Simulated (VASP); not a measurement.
Here is a VASP 6.6.1 calculation.

Contents of POSCAR:

```
NbC
1.0
    0.0000000000      2.2639553458      2.2639553458
    2.2639553458      0.0000000000      2.2639553458
    2.2639553458      2.2639553458      0.0000000000
Nb C
1 1
Direct
    0.0000000000      0.0000000000      0.0000000000
    0.5000000000      0.5000000000      0.5000000000
```

The input INCAR.step1:

```
SYSTEM = NbC
  PREC = Accurate
  ENCUT = 520
  EDIFF = 1E-5
  ISMEAR = -1
  SIGMA = 0.05
  LREAL = .FALSE.
  LASPH = .TRUE.
  NELM = 120
  ALGO = Normal
  ISIF = 2
  LWAVE = .TRUE.
  NBANDS = 16
  GGA = PE
  GGA_COMPAT = .FALSE.
```

Contents of INCAR.step2:

```
SYSTEM = NbC
  PREC = Accurate
  ENCUT = 520
  EDIFF = 1E-6
  ISMEAR = -1
  SIGMA = 0.05
  LREAL = .FALSE.
  LASPH = .TRUE.
  NELM = 120
  ALGO = Normal
  ISIF = 2
  LWAVE = .FALSE.
  LCHARG = .TRUE.
  GGA = B5
  LHFCALC = .TRUE.
  AEXX = 0.5
  ALDAX = 0.5
  AGGAX = 0.5
  AGGAC = 1.0
  ALDAC = 0.0
  PRECFOCK = Normal
  LELF = .TRUE.
  LVHAR = .TRUE.
  NBANDS = 16
  ISTART = 1
  GGA_COMPAT = .FALSE.
```

File KPOINTS:

```
regular mesh
0
G
  5 5 5
  0 0 0
```

Potentials or basis: VASP PAW PBE potentials, release 64 (Nb_sv, C).

Run with:

```console
$ cat potpaw_PBE.64/Nb_sv/POTCAR potpaw_PBE.64/C/POTCAR > POTCAR
$ cp INCAR.step1 INCAR
$ mpirun -np 1 vasp_std > vasp.out
$ cp INCAR.step2 INCAR
$ mpirun -np 1 vasp_std > vasp.out
```

(1) Estimate the pressure.

(2) Estimate the band gap on the k mesh.

Answers

(1) -13.0 GPa.

(2) zero (an odd number of electrons rules out a gap without spin polarisation).

Caveat: the k points lie up to 0.48 Å⁻¹ apart, too coarse for converged energies and pressures of a metal; the PAW data sets were made with another functional, which shifts forces and pressure a little; an odd number of electrons without spin polarisation forces a metal; a magnetic or distorted state may lie lower.

Cost: the BHLYP single point behind this (2 atoms in its input) took 18 min (wall time) on one MPI rank of virtual AMD Turin. The host was shared with other jobs, which can slow a run.
